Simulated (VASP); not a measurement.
# Ag (Im-3m) in VASP: settings compared

Aim: see how the results for Ag move with the level of theory and the settings. Levels: PBE0, B3LYP. Tasks: single point.

Program: VASP 6.6.1. These are calculated values, not measurements. Logs are shortened: lines on timing, memory, paths and dates and some standing lists are left out, and cuts for length are marked.

## 1. The cell of the first run

It takes space group Im-3m (No. 229, cubic). The conventional cell has a = 3.311 Å, b = 3.311 Å, c = 3.311 Å, α = 90.00°, β = 90.00°, γ = 90.00°. Within 3.8 Å of Ag (site symmetry m-3m) lie 14 Ag at 2.87 to 3.31 Å.

This isn't the form of Ag at room conditions, which is fcc.

## 2. Single point, PBE0

The input, POSCAR:

```
Ag
1.0
   -1.6556540000      1.6556540000      1.6556540000
    1.6556540000     -1.6556540000      1.6556540000
    1.6556540000      1.6556540000     -1.6556540000
Ag
1
Direct
    0.0000000000      0.0000000000      0.0000000000
```

The input, INCAR.step1:

```
SYSTEM = Ag
  PREC = Accurate
  ENCUT = 520
  EDIFF = 1E-5
  ISMEAR = -1
  SIGMA = 0.05
  LREAL = .FALSE.
  LASPH = .TRUE.
  NELM = 80
  ALGO = Normal
  ISIF = 2
  LWAVE = .TRUE.
  NBANDS = 12
  GGA = PE
```

The input, INCAR.step2:

```
SYSTEM = Ag
  PREC = Accurate
  ENCUT = 520
  EDIFF = 1E-6
  ISMEAR = -1
  SIGMA = 0.05
  LREAL = .FALSE.
  LASPH = .TRUE.
  NELM = 80
  ALGO = Normal
  ISIF = 2
  LWAVE = .FALSE.
  LCHARG = .TRUE.
  GGA = PE
  LHFCALC = .TRUE.
  AEXX = 0.25
  PRECFOCK = Normal
  LELF = .TRUE.
  LVHAR = .TRUE.
  NBANDS = 12
  ISTART = 1
```

The input, KPOINTS:

```
regular mesh
0
G
  6 6 6
  0 0 0
```

Potentials or basis: VASP PAW PBE potentials, release 64 (Ag).

Command:

```console
cat potpaw_PBE.64/Ag/POTCAR > POTCAR
cp INCAR.step1 INCAR
mpirun -np 1 vasp_std > vasp.out
cp INCAR.step2 INCAR
mpirun -np 1 vasp_std > vasp.out
```

OUTCAR:

```text
SYSTEM = Ag
   PREC = Accurate
   ENCUT = 520
   EDIFF = 1E-6
   ISMEAR = -1
   LREAL = .FALSE.
   LASPH = .TRUE.
   NELM = 80
   ISIF = 2
   GGA = PE
   LHFCALC = .TRUE.
   AEXX = 0.25
   PRECFOCK = Normal
   ISTART = 1

 ion  position               nearest neighbor table
   1  0.000  0.000  0.000-

  LATTYP: Found a body centered cubic cell.
 ALAT       =     3.3113080000

  Lattice vectors:

 A1 = (  -1.6556540000,   1.6556540000,   1.6556540000)
 A2 = (   1.6556540000,  -1.6556540000,   1.6556540000)
 A3 = (   1.6556540000,   1.6556540000,  -1.6556540000)

Analysis of symmetry for initial positions (statically):
=====================================================================
 Subroutine PRICEL returns:
 Original cell was already a primitive cell.

 Routine SETGRP: Setting up the symmetry group for a
 body centered cubic supercell.

 Subroutine GETGRP returns: Found 48 space group operations
 (whereof 48 operations were pure point group operations)
 out of a pool of 48 trial point group operations.

The static configuration has the point symmetry O_h .

Analysis of symmetry for dynamics (positions and initial velocities):
=====================================================================
 Subroutine PRICEL returns:
 Original cell was already a primitive cell.

 Routine SETGRP: Setting up the symmetry group for a
 body centered cubic supercell.

 Subroutine GETGRP returns: Found 48 space group operations
 (whereof 48 operations were pure point group operations)
 out of a pool of 48 trial point group operations.

The dynamic configuration has the point symmetry O_h .

 Subroutine INISYM returns: Found 48 space group operations
 (whereof 48 operations are pure point group operations),
 and found     1 'primitive' translations

----------------------------------------------------------------------------------------

                                     Primitive cell

  volume of cell :      18.1538

  direct lattice vectors                    reciprocal lattice vectors
    -1.655654000  1.655654000  1.655654000     0.000000000  0.301995465  0.301995465
     1.655654000 -1.655654000  1.655654000     0.301995465  0.000000000  0.301995465
     1.655654000  1.655654000 -1.655654000     0.301995465  0.301995465  0.000000000

  length of vectors
     2.867676848  2.867676848  2.867676848     0.427086083  0.427086083  0.427086083

  position of ions in fractional coordinates (direct lattice)
     0.000000000  0.000000000  0.000000000

  ion indices of the primitive-cell ions
   primitive index   ion index
                 1           1

----------------------------------------------------------------------------------------

 KPOINTS: regular mesh

Automatic generation of k-mesh.
 Grid dimensions read from file:
 generate k-points for:    6    6    6

 Generating k-lattice:

  Cartesian coordinates                     Fractional coordinates (reciprocal lattice)
     0.000000000  0.050332578  0.050332578     0.166666667  0.000000000  0.000000000
     0.050332578  0.000000000  0.050332578     0.000000000  0.166666667  0.000000000
     0.050332578  0.050332578  0.000000000     0.000000000  0.000000000  0.166666667

  Length of vectors
     0.071181014  0.071181014  0.071181014

  Shift w.r.t. Gamma in fractional coordinates (k-lattice)
     0.000000000  0.000000000  0.000000000

 Subroutine IBZKPT returns following result:
 ===========================================

 Found     16 irreducible k-points:

 Following reciprocal coordinates:
            Coordinates               Weight
  0.000000  0.000000  0.000000      1.000000
  0.166667  0.000000  0.000000     12.000000
  0.333333  0.000000  0.000000     12.000000
  0.500000  0.000000  0.000000      6.000000
  0.166667  0.166667  0.000000     24.000000
  0.333333  0.166667  0.000000     48.000000
[... 8 lines left out ...]
  0.500000  0.500000  0.333333     12.000000
  0.500000  0.500000  0.500000      1.000000
   k-points           NKPTS =     16   k-points in BZ     NKDIM =    216   number of bands    NBANDS=     12
   number of dos      NEDOS =    301   number of ions     NIONS =      1
   total plane-waves  NPLWV =  13824
   dimension x,y,z NGX =    24 NGY =   24 NGZ =   24
   dimension x,y,z NGXF=    48 NGYF=   48 NGZF=   48
   ions per type =               1
   NGX,Y,Z   is equivalent  to a cutoff of  13.91, 13.91, 13.91 a.u.
   NGXF,Y,Z  is equivalent  to a cutoff of  27.83, 27.83, 27.83 a.u.
 SYSTEM =  Ag
   PREC   = accura    normal or accurate (medium, high low for compatibility)
   ISTART =      1    job   : 0-new  1-cont  2-samecut
   ICHARG =      0    charge: 1-file 2-atom 10-const
   ISPIN  =      1    spin polarized calculation?
   LNONCOLLINEAR =      F non collinear calculations
   LSORBIT =      F    spin-orbit coupling
   LASPH  =      T    aspherical Exc in radial PAW
   ENCUT  =  520.0 eV  38.22 Ry    6.18 a.u.   5.33  5.33  5.33*2*pi/ulx,y,z
   NELM   =     80;   NELMIN=  2; NELMDL=  0     # of ELM steps
   EDIFF  = 0.1E-05   stopping-criterion for ELM
   LREAL  =      F    real-space projection
   EDIFFG = 0.1E-04   stopping-criterion for IOM
   NSW    =      0    number of steps for IOM
   IBRION =     -1    ionic relax: 0-MD 1-quasi-New 2-CG
   NFREE  =      0    steps in history (QN), initial steepest desc. (CG)
   ISIF   =      2    stress and relaxation
   ISYM   =      3    0-nonsym 1-usesym 2-fastsym
   POTIM  = 0.5000    time-step for ionic-motion
   TEBEG  =    0.0;   TEEND  =   0.0 temperature during run
   PSTRESS=    0.0 pullay stress
   NELECT =      11.0000    total number of electrons
   NUPDOWN=      -1.0000    fix difference up-down
   EMIN   =  10.00;   EMAX   =-10.00  energy-range for DOS
   EFERMI =   0.00;   METHOD = LEGACY
   ISMEAR =    -1;   SIGMA  =   0.05  broadening in eV -4-tet -1-fermi 0-gaus
   EFERMI_NEDOS =   21; number of points for ismear=-14 and -15
   IALGO  =     38    algorithm
   IMIX   =      1    mixing-type and parameters
     AMIX     =   0.40;   BMIX     =  1.00
     AMIX_MAG =   1.60;   BMIX_MAG =  1.00
  volume/ion in A,a.u.               =      18.15       122.51
  Fermi-wavevector in a.u.,A,eV,Ry     =   1.385318  2.617871 26.111022  1.919106
  Thomas-Fermi vector in A             =   2.509739
   LORBIT       =      0    0 simple, 1 ext, 2 COOP (PROOUT), +10 PAW based schemes
   GGA     = PE    functional components
   LHFCALC =     T    Hartree Fock is set to
   PRECFOCK=normal    Normal, Fast or Accurate (Low or Medium for compatibility)
   ENCUT4O =  -1.0   cutoff for four orbital integrals eV
   NKREDX  =     1    reduce k-point grid by
   NKREDY  =     1    reduce k-point grid by
   NKREDZ  =     1    reduce k-point grid by
   AEXX    =    0.2500 exact exchange contribution
   HFSCREEN=    0.0000 screening length (either q_TF or 0.3 A-1)
   HFSCREENC=   0.0000 screening length for correlation (either q_TF or 0.3 A-1)
   ENCUTFOCK=  -1.0 apply spherical cutoff to Coloumb kernel
   IVDW    =     0    specifies the selected vdW correction
   LEPSILON=     F    determine dielectric tensor
   LRPA    =     F    only Hartree local field effects (RPA)
 non-spin polarized calculation
  energy-cutoff  :      520.00
  volume of cell :       18.15
 maximum number of plane-waves:       500
 NGX is ok and might be reduce to    24

 number of electron      11.0000001 magnetization

 Free energy of the ion-electron system (eV)
  ---------------------------------------------------
  ext. energy  EPLUGINS =         0.00000000
  ---------------------------------------------------
  free energy    TOTEN  =        -2.91416818 eV

  energy without entropy =       -2.90035738  energy(sigma->0) =       -2.90726278

 E-fermi :   7.6711     XC(G=0):  -9.2736

 val. band max:        7.2695915531   @ k =   0.5000   0.0000   0.0000
 cond. band min:       7.7105189342   @ k =   0.3333   0.1667   0.0000
 fundamental gap:      0.4409273812
 Fermi energy:         7.6711055312

 k-point     1 :       0.0000    0.0000    0.0000
  band No.  band energies     occupation
      1      -1.1749      2.00000
      2       0.9870      2.00000
      3       0.9870      2.00000
      4       0.9870      2.00000
      5       2.2331      2.00000
      6       2.2331      2.00000
      7      26.5442      0.00000
      8      26.5442      0.00000
      9      26.5442      0.00000
     10      32.5075      0.00000
     11      32.5075      0.00000
     12      32.5075      0.00000

 k-point     2 :       0.1667    0.0000    0.0000
  band No.  band energies     occupation
      1      -0.3063      2.00000
      2       0.7918      2.00000
      3       1.1228      2.00000
      4       1.4879      2.00000
      5       2.0823      2.00000
      6       2.2574      2.00000
      7      23.5994      0.00000
      8      25.6010      0.00000
      9      27.0296      0.00000
     10      28.8677      0.00000
     11      29.2614      0.00000
     12      30.0317      0.00000

 k-point     3 :       0.3333    0.0000    0.0000
  band No.  band energies     occupation
      1      -0.0754      2.00000
      2       0.4209      2.00000
      3       2.1083      2.00000
      4       2.3333      2.00000
      5       2.6377      2.00000
      6       3.6945      2.00000
      7      16.9762      0.00000
      8      22.9455      0.00000
      9      24.6984      0.00000
     10      27.8551      0.00000
     11      29.0623      0.00000
     12      33.0088      0.00000
[... 166 lines left out ...]
 k-point    15 :       0.5000    0.5000    0.3333
  band No.  band energies     occupation
      1      -0.0663      2.00000
      2       0.0702      2.00000
      3       2.1880      2.00000
      4       2.4703      2.00000
      5       3.1233      2.00000
      6      13.1805      0.00000
      7      13.7064      0.00000
      8      16.9224      0.00000
      9      21.5662      0.00000
     10      24.1169      0.00000
     11      25.2816      0.00000
     12      34.8969      0.00000

 k-point    16 :       0.5000    0.5000    0.5000
  band No.  band energies     occupation
      1      -0.3881      2.00000
      2      -0.3881      2.00000
      3       3.0625      2.00000
      4       3.0625      2.00000
      5       3.0625      2.00000
      6      15.3280      0.00000
      7      15.3280      0.00000
      8      15.3280      0.00000
      9      21.2204      0.00000
     10      21.6578      0.00000
     11      21.6578      0.00000
     12      35.7439      0.00000

------------------------ aborting loop because EDIFF is reached ----------------------------------------

  FORCE on cell =-STRESS in cart. coord.  units (eV):
  Direction    XX          YY          ZZ          XY          YZ          ZX
  --------------------------------------------------------------------------------------
  -------------------------------------------------------------------------------------
  Total       -0.1604090     -0.1604090     -0.1604090     -0.0000000      0.0000000     -0.0000000
  in kB      -14.1569793    -14.1569793    -14.1569793     -0.0000000      0.0000000     -0.0000000
  external PRESSURE =     -14.1569793 kB  Pullay stress =       0.0000000 kB

 VOLUME and BASIS-vectors are now :
 -----------------------------------------------------------------------------
  energy-cutoff  :      520.00
  volume of cell :       18.15
      direct lattice vectors                 reciprocal lattice vectors
    -1.655654000  1.655654000  1.655654000     0.000000000  0.301995465  0.301995465
     1.655654000 -1.655654000  1.655654000     0.301995465  0.000000000  0.301995465
     1.655654000  1.655654000 -1.655654000     0.301995465  0.301995465  0.000000000

 POSITION                                       TOTAL-FORCE (eV/Angst)
 -----------------------------------------------------------------------------------
      0.00000      0.00000      0.00000        -0.000000     -0.000000     -0.000000
 -----------------------------------------------------------------------------------
    total drift:                               -0.000000     -0.000000     -0.000000

  FREE ENERGIE OF THE ION-ELECTRON SYSTEM (eV)
  ---------------------------------------------------
  free  energy   TOTEN  =        -2.9141681753 eV

  energy  without entropy=       -2.9003573810  energy(sigma->0) =       -2.90726278
```

Run time: 3.8 min. Hardware: 1 thread of Intel Xeon Platinum 8488C (Sapphire Rapids), shared host; peak memory 0.15 GiB.

What came out:

| Item | Value |
| --- | --- |
| Free energy | -2.9142 eV |
| Pressure | -1.4 GPa |
| Band gap on the k mesh | zero (an odd number of electrons rules out a gap without spin polarisation) |

Caveat: the k points lie up to 0.45 Å⁻¹ apart, too coarse for converged energies and pressures of a metal; the PAW data sets were made with another functional, which shifts forces and pressure a little.

## 3. Single point, B3LYP

POSCAR is that of step 2.

The input, INCAR.step1:

```
  ALGO = Normal
  EDIFF = 1E-5
  ENCUT = 520
  GGA = PE
  ISIF = 2
  ISMEAR = -1
  LASPH = True
  LCHARG = False
  LREAL = False
  LWAVE = True
  NBANDS = 12
  NELM = 80
  PREC = Accurate
  SIGMA = 0.05
```

The input, INCAR.step2:

```
  AEXX = 0.2
  AGGAC = 0.81
  AGGAX = 0.72
  ALDAC = 0.19
  ALGO = Normal
  EDIFF = 1E-7
  ENCUT = 520
  GGA = B3
  ISIF = 2
  ISMEAR = -1
  ISTART = 1
  LASPH = True
  LCHARG = False
  LHFCALC = True
  LREAL = False
  LWAVE = False
  NBANDS = 12
  NELM = 80
  PREC = Accurate
  PRECFOCK = Normal
  SIGMA = 0.05
```

The input, KPOINTS:

```
k-points
0
Gamma
  6 6 6
```

Potentials or basis: VASP PAW PBE potentials, release 64 (Ag).

Command:

```console
cat potpaw_PBE.64/Ag/POTCAR > POTCAR
cp INCAR.step1 INCAR
mpirun -np 1 vasp_std > vasp.out
cp INCAR.step2 INCAR
mpirun -np 1 vasp_std > vasp.out
```

It took 5.1 min on 1 thread of Intel Xeon Platinum 8488C (Sapphire Rapids), shared host; peak memory 0.15 GiB.

Results (log left out):

```yaml
Free_energy: -2.3121 eV
Pressure: 4.1 GPa
Band_gap_on_the_k_mesh: zero (an odd number of electrons rules out a gap without spin polarisation)
```

Levels at points of the mesh, in eV from the Fermi level:
```tsv
k point	band 1	band 2	band 3	band 4	band 5	band 6	band 7	band 8	band 9	band 10
(0.00, 0.00, 0.00)	-8.56	-6.47	-6.47	-6.47	-5.23	-5.23	18.80	18.80	18.80	24.13
(0.50, 0.00, 0.00)	-7.75	-7.19	-5.26	-5.09	-4.17	-0.24	4.24	14.03	14.79	20.44
(0.50, 0.50, 0.50)	-7.78	-7.78	-4.42	-4.42	-4.42	7.40	7.40	7.40	12.90	14.02
```

Caveat: the k points lie up to 0.45 Å⁻¹ apart, too coarse for converged energies and pressures of a metal; the PAW data sets were made with another functional, which shifts forces and pressure a little.

The gap in the log of VASP goes by the Fermi energy; the results here count the filled bands.